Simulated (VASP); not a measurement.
# AlNi3 (Fm-3m) in VASP: notebook

AlNi3 is run at these levels: PBE; tasks: relaxation of cell and atoms.

Program: VASP 6.6.1. These are calculated values, not measurements. Logs are shortened: lines on timing, memory, paths and dates and some standing lists are left out, and cuts for length are marked.

## (1) The cell of the first run

It takes space group Fm-3m (No. 225, cubic). The conventional cell has a = 5.604 Å, b = 5.604 Å, c = 5.604 Å, α = 90.00°, β = 90.00°, γ = 90.00°. Al (site symmetry m-3m) has 14 Ni at 2.43 to 2.80 Å within 3.2 Å. Within 3.2 Å of Ni (site symmetry -43m) lie 4 Al at 2.43 Å and 10 Ni at 2.43 to 2.80 Å. Within 3.2 Å of Ni (site symmetry m-3m) lie 8 Ni at 2.43 Å and 6 Al at 2.80 Å.

## (2) Relaxation of cell and atoms, PBE, collinear spin, ferrimagnetic start

INCAR

```
SYSTEM = AlNi3
PREC = Accurate
ENCUT = 600
EDIFF = 1E-6
ISMEAR = 0
SIGMA = 0.1
LREAL = .FALSE.
LASPH = .TRUE.
NELM = 150
ALGO = Normal
ISIF = 3
LWAVE = .FALSE.
LCHARG = .FALSE.
ISPIN = 2
MAGMOM = 0 2 -2 2
LORBIT = 11
LMAXMIX = 4
GGA = PE
IBRION = 2
NSW = 90
EDIFFG = -0.04
```

KPOINTS

```
regular mesh
0
G
  6 6 6
  0 0 0
```

POSCAR

```
AlNi3
1.0
    0.0000000000      2.8018887000      2.8018887000
    2.8018887000      0.0000000000      2.8018887000
    2.8018887000      2.8018887000      0.0000000000
Al Ni
1 3
Direct
    0.5000000000      0.5000000000      0.5000000000
    0.2500000000      0.2500000000      0.2500000000
    0.0000000000      0.0000000000      0.0000000000
    0.7500000000      0.7500000000      0.7500000000
```

Potentials or basis: VASP PAW PBE potentials, release 64 (Al, Ni).

Run with:

```sh
> cat potpaw_PBE.64/Al/POTCAR potpaw_PBE.64/Ni/POTCAR > POTCAR
> mpirun -np 1 vasp_std > vasp.out
```

OUTCAR:

```text
SYSTEM = AlNi3
   PREC = Accurate
   ENCUT = 600
   EDIFF = 1E-6
   ISMEAR = 0
   LREAL = .FALSE.
   LASPH = .TRUE.
   NELM = 150
   ISIF = 3
   ISPIN = 2
   LORBIT = 11
   GGA = PE
   IBRION = 2
   NSW = 90
   EDIFFG = -0.04

 ion  position               nearest neighbor table
   1  0.500  0.500  0.500-   2 2.43   4 2.43   2 2.43   2 2.43   2 2.43   4 2.43   4 2.43   4 2.43
                             3 2.80   3 2.80   3 2.80   3 2.80   3 2.80   3 2.80
   2  0.250  0.250  0.250-   1 2.43   3 2.43   3 2.43   3 2.43   3 2.43   1 2.43   1 2.43   1 2.43
                             4 2.80   4 2.80   4 2.80   4 2.80   4 2.80   4 2.80
   3  0.000  0.000  0.000-   2 2.43   4 2.43   4 2.43   4 2.43   4 2.43   2 2.43   2 2.43   2 2.43
                             1 2.80   1 2.80   1 2.80   1 2.80   1 2.80   1 2.80
   4  0.750  0.750  0.750-   1 2.43   3 2.43   1 2.43   1 2.43   1 2.43   3 2.43   3 2.43   3 2.43
                             2 2.80   2 2.80   2 2.80   2 2.80   2 2.80   2 2.80

  LATTYP: Found a face centered cubic cell.
 ALAT       =     5.6037774000

  Lattice vectors:

 A1 = (   0.0000000000,   2.8018887000,   2.8018887000)
 A2 = (   2.8018887000,   0.0000000000,   2.8018887000)
 A3 = (   2.8018887000,   2.8018887000,   0.0000000000)

Analysis of symmetry for initial positions (statically):
=====================================================================
 Subroutine PRICEL returns:
 Original cell was already a primitive cell.

 Routine SETGRP: Setting up the symmetry group for a
 face centered cubic supercell.

 Subroutine GETGRP returns: Found 48 space group operations
 (whereof 48 operations were pure point group operations)
 out of a pool of 48 trial point group operations.

The static configuration has the point symmetry O_h .

Analysis of symmetry for dynamics (positions and initial velocities):
=====================================================================
 Subroutine PRICEL returns:
 Original cell was already a primitive cell.

 Routine SETGRP: Setting up the symmetry group for a
 face centered cubic supercell.

 Subroutine GETGRP returns: Found 48 space group operations
 (whereof 48 operations were pure point group operations)
 out of a pool of 48 trial point group operations.

The dynamic configuration has the point symmetry O_h .

Analysis of structural, dynamic, and magnetic symmetry:
=====================================================================
 Subroutine PRICEL returns:
 Original cell was already a primitive cell.

 Routine SETGRP: Setting up the symmetry group for a
 face centered cubic supercell.

 Subroutine GETGRP returns: Found 48 space group operations
 (whereof 48 operations were pure point group operations)
 out of a pool of 48 trial point group operations.

The overall configuration has the point symmetry O_h .

 Subroutine INISYM returns: Found 48 space group operations
 (whereof 48 operations are pure point group operations),
 and found     1 'primitive' translations

----------------------------------------------------------------------------------------

                                     Primitive cell

  volume of cell :      43.9929

  direct lattice vectors                    reciprocal lattice vectors
     0.000000000  2.801888700  2.801888700    -0.178451057  0.178451057  0.178451057
     2.801888700  0.000000000  2.801888700     0.178451057 -0.178451057  0.178451057
     2.801888700  2.801888700  0.000000000     0.178451057  0.178451057 -0.178451057

  length of vectors
     3.962469000  3.962469000  3.962469000     0.309086297  0.309086297  0.309086297

  position of ions in fractional coordinates (direct lattice)
     0.500000000  0.500000000  0.500000000
     0.250000000  0.250000000  0.250000000
     0.000000000  0.000000000  0.000000000
     0.750000000  0.750000000  0.750000000

  ion indices of the primitive-cell ions
   primitive index   ion index
                 1           1
                 2           2
                 3           3
                 4           4

----------------------------------------------------------------------------------------

 KPOINTS: regular mesh

Automatic generation of k-mesh.
 Grid dimensions read from file:
 generate k-points for:    6    6    6

 Generating k-lattice:

  Cartesian coordinates                     Fractional coordinates (reciprocal lattice)
    -0.029741843  0.029741843  0.029741843     0.166666667  0.000000000  0.000000000
     0.029741843 -0.029741843  0.029741843     0.000000000  0.166666667  0.000000000
     0.029741843  0.029741843 -0.029741843     0.000000000  0.000000000  0.166666667

  Length of vectors
     0.051514383  0.051514383  0.051514383

  Shift w.r.t. Gamma in fractional coordinates (k-lattice)
     0.000000000  0.000000000  0.000000000

 Subroutine IBZKPT returns following result:
 ===========================================

 Found     16 irreducible k-points:

 Following reciprocal coordinates:
            Coordinates               Weight
  0.000000  0.000000  0.000000      1.000000
  0.166667  0.000000  0.000000      8.000000
  0.333333  0.000000  0.000000      8.000000
  0.500000  0.000000  0.000000      4.000000
  0.166667  0.166667  0.000000      6.000000
  0.333333  0.166667  0.000000     24.000000
[... 8 lines left out ...]
 -0.333333  0.333333  0.166667     24.000000
 -0.333333  0.500000  0.166667     12.000000
   k-points           NKPTS =     16   k-points in BZ     NKDIM =     16   number of bands    NBANDS=     21
   number of dos      NEDOS =    301   number of ions     NIONS =      4
   total plane-waves  NPLWV =  32768
   dimension x,y,z NGX =    32 NGY =   32 NGZ =   32
   dimension x,y,z NGXF=    64 NGYF=   64 NGZF=   64
   ions per type =               1   3
   NGX,Y,Z   is equivalent  to a cutoff of  13.43, 13.43, 13.43 a.u.
   NGXF,Y,Z  is equivalent  to a cutoff of  26.85, 26.85, 26.85 a.u.
 SYSTEM =  AlNi3
   PREC   = accura    normal or accurate (medium, high low for compatibility)
   ISTART =      0    job   : 0-new  1-cont  2-samecut
   ICHARG =      2    charge: 1-file 2-atom 10-const
   ISPIN  =      2    spin polarized calculation?
   LNONCOLLINEAR =      F non collinear calculations
   LSORBIT =      F    spin-orbit coupling
   LASPH  =      T    aspherical Exc in radial PAW
   ENCUT  =  600.0 eV  44.10 Ry    6.64 a.u.   7.91  7.91  7.91*2*pi/ulx,y,z
   NELM   =    150;   NELMIN=  2; NELMDL= -5     # of ELM steps
   EDIFF  = 0.1E-05   stopping-criterion for ELM
   LREAL  =      F    real-space projection
   EDIFFG = -.4E-01   stopping-criterion for IOM
   NSW    =     90    number of steps for IOM
   IBRION =      2    ionic relax: 0-MD 1-quasi-New 2-CG
   NFREE  =      1    steps in history (QN), initial steepest desc. (CG)
   ISIF   =      3    stress and relaxation
   ISYM   =      2    0-nonsym 1-usesym 2-fastsym
   POTIM  = 0.5000    time-step for ionic-motion
   TEBEG  =    0.0;   TEEND  =   0.0 temperature during run
   PSTRESS=    0.0 pullay stress
   NELECT =      33.0000    total number of electrons
   NUPDOWN=      -1.0000    fix difference up-down
   EMIN   =  10.00;   EMAX   =-10.00  energy-range for DOS
   EFERMI =   0.00;   METHOD = LEGACY
   ISMEAR =     0;   SIGMA  =   0.10  broadening in eV -4-tet -1-fermi 0-gaus
   EFERMI_NEDOS =   21; number of points for ismear=-14 and -15
   IALGO  =     38    algorithm
   IMIX   =      4    mixing-type and parameters
     AMIX     =   0.40;   BMIX     =  1.00
     AMIX_MAG =   1.60;   BMIX_MAG =  1.00
  volume/ion in A,a.u.               =      11.00        74.22
  Fermi-wavevector in a.u.,A,eV,Ry     =   1.487483  2.810935 30.104317  2.212605
  Thomas-Fermi vector in A             =   2.600638
   LORBIT       =     11    0 simple, 1 ext, 2 COOP (PROOUT), +10 PAW based schemes
   GGA     = PE    functional components
   LHFCALC =     F    Hartree Fock is set to
   AEXX    =    0.0000 exact exchange contribution
   IVDW    =     0    specifies the selected vdW correction
   LEPSILON=     F    determine dielectric tensor
   LRPA    =     F    only Hartree local field effects (RPA)
 conjugate gradient relaxation of ions
 spin polarized calculation
 Gauss-broadening in eV      SIGMA  =   0.10
  energy-cutoff  :      600.00
  volume of cell :       43.99
 maximum number of plane-waves:      1484
   NGX = 15   NGY = 15   NGZ = 15

--------------------------------------- Ionic step        1  -------------------------------------------

 number of electron      33.0000021 magnetization      -0.0010813

 number of electron      33.0000021 magnetization       0.0017322

 Free energy of the ion-electron system (eV)
  ---------------------------------------------------
  ext. energy  EPLUGINS =         0.00000000
  ---------------------------------------------------
  free energy    TOTEN  =       -21.67717958 eV

  energy without entropy =      -21.65997145  energy(sigma->0) =      -21.66857552

------------------------ aborting loop because EDIFF is reached ----------------------------------------

  FORCE on cell =-STRESS in cart. coord.  units (eV):
  Direction    XX          YY          ZZ          XY          YZ          ZX
  --------------------------------------------------------------------------------------
  -------------------------------------------------------------------------------------
  Total        1.9322902      1.9322902      1.9322902      0.0000000     -0.0000000      0.0000000
  in kB       70.3720667     70.3720667     70.3720667      0.0000000     -0.0000000      0.0000000
  external PRESSURE =      70.3720667 kB  Pullay stress =       0.0000000 kB

 VOLUME and BASIS-vectors are now :
 -----------------------------------------------------------------------------
  energy-cutoff  :      600.00
  volume of cell :       43.99
      direct lattice vectors                 reciprocal lattice vectors
     0.000000000  2.801888700  2.801888700    -0.178451057  0.178451057  0.178451057
     2.801888700  0.000000000  2.801888700     0.178451057 -0.178451057  0.178451057
     2.801888700  2.801888700  0.000000000     0.178451057  0.178451057 -0.178451057
[... 50 lines left out ...]
  FREE ENERGIE OF THE ION-ELECTRON SYSTEM (eV)
  ---------------------------------------------------
  free  energy   TOTEN  =       -21.6831993379 eV

  energy  without entropy=      -21.6646444361  energy(sigma->0) =      -21.67392189

--------------------------------------- Ionic step        3  -------------------------------------------

 number of electron      33.0000027 magnetization       0.0000076

 number of electron      33.0000027 magnetization      -0.0000050

 Free energy of the ion-electron system (eV)
  ---------------------------------------------------
  ext. energy  EPLUGINS =         0.00000000
  ---------------------------------------------------
  free energy    TOTEN  =       -21.71062249 eV

  energy without entropy =      -21.69269606  energy(sigma->0) =      -21.70165927

 E-fermi :   9.4174     XC(G=0): -12.6226

 val. band max:        9.3817375454   @ k =  -0.3333   0.5000   0.1667
 cond. band min:       9.4249537444   @ k =   0.5000   0.5000   0.0000
 fundamental gap:      0.0432161989
 Fermi energy:         9.4173656340

 spin component 1

 k-point     1 :       0.0000    0.0000    0.0000
  band No.  band energies     occupation
      1      -0.4741      1.00000
      2       6.0596      1.00000
      3       6.0596      1.00000
      4       6.1530      1.00000
      5       6.1530      1.00000
      6       6.1530      1.00000
[... 13 lines left out ...]
     20      15.1923      0.00000
     21      15.1923      0.00000
[... 337 lines left out ...]
 k-point    16 :      -0.3333    0.5000    0.1667
  band No.  band energies     occupation
      1       3.5360      1.00000
      2       4.2665      1.00000
      3       5.2088      1.00000
      4       5.4217      1.00000
      5       6.9723      1.00000
      6       6.9762      1.00000
[... 13 lines left out ...]
     20      15.2166      0.00000
     21      15.3766      0.00000
 Fermi energy:         9.4173656340

 spin component 2

 k-point     1 :       0.0000    0.0000    0.0000
  band No.  band energies     occupation
      1      -0.4741      1.00000
      2       6.0596      1.00000
      3       6.0596      1.00000
      4       6.1530      1.00000
      5       6.1530      1.00000
      6       6.1530      1.00000
[... 13 lines left out ...]
     20      15.1923      0.00000
     21      15.1923      0.00000
[... 380 lines left out ...]
 POSITION                                       TOTAL-FORCE (eV/Angst)
 -----------------------------------------------------------------------------------
      2.83533      2.83533      2.83533         0.000000     -0.000000     -0.000000
      1.41766      1.41766      1.41766         0.000000      0.000000      0.000000
      0.00000      0.00000     -0.00000         0.000000     -0.000000     -0.000000
      4.25299      4.25299      4.25299        -0.000000     -0.000000     -0.000000
 -----------------------------------------------------------------------------------
    total drift:                               -0.000000     -0.000000      0.000000

  FREE ENERGIE OF THE ION-ELECTRON SYSTEM (eV)
  ---------------------------------------------------
  free  energy   TOTEN  =       -21.7106224859 eV

  energy  without entropy=      -21.6926960557  energy(sigma->0) =      -21.70165927

 reached required accuracy - stopping structural energy minimisation

 total charge

# of ion       s       p       d       tot
------------------------------------------
    1        0.402   0.402   0.000   0.804
    2        0.469   0.498   8.426   9.393
    3        0.473   0.476   8.390   9.339
    4        0.469   0.498   8.426   9.393
--------------------------------------------------
tot          1.814   1.873  25.243  28.930

 magnetization (x)

# of ion       s       p       d       tot
------------------------------------------
    1       -0.000  -0.000   0.000  -0.000
    2       -0.000   0.000   0.000   0.000
    3        0.000   0.000   0.000   0.000
    4       -0.000   0.000   0.000   0.000
--------------------------------------------------
tot         -0.000   0.000   0.000   0.000
```

Run time: 42 s. Hardware: 1 thread of Intel Xeon 6975P-C (Granite Rapids), shared host; peak memory 0.21 GiB.

Results:

```
Free energy                                           : -21.7106 eV
Relaxed volume                                        : 11.40 Å³/atom
Relaxed cell                                          : a = 4.010 Å, b = 4.010 Å, c = 4.010 Å, α = 60.00°, β = 60.00°, γ = 60.00°
Space group after relaxing (to 0.1 Å)                 : Fm-3m (No. 225)
Energy gained by relaxing                             : 8.4 meV/atom
Ionic steps                                           : 3
Pressure after relaxing                               : 0.1 GPa
Net moment                                            : 0.00 μB per cell
Valence electrons inside the program's atomic spheres : Al 0.80; Ni 9.39, 9.34 (each value once)
```

The path:
```csv
step,energy change (eV),largest force (eV/Å),pressure (GPa),volume (Å³)
1,0.0000,0.0000,7.04,43.99
2,-0.0060,0.0000,-5.39,47.14
3,-0.0334,0.0000,0.08,45.59
```

Final structure:
```xyz
4
Lattice="0.0000 2.8353 2.8353 2.8353 0.0000 2.8353 2.8353 2.8353 0.0000" Properties=species:S:1:pos:R:3 pbc="T T T"
Al    2.8353    2.8353    2.8353
Ni    1.4177    1.4177    1.4177
Ni    0.0000    0.0000    0.0000
Ni    4.2530    4.2530    4.2530
```

Caveat: the moments typed at the start vanished in this run.

(Part 1 of 2 ends here.)
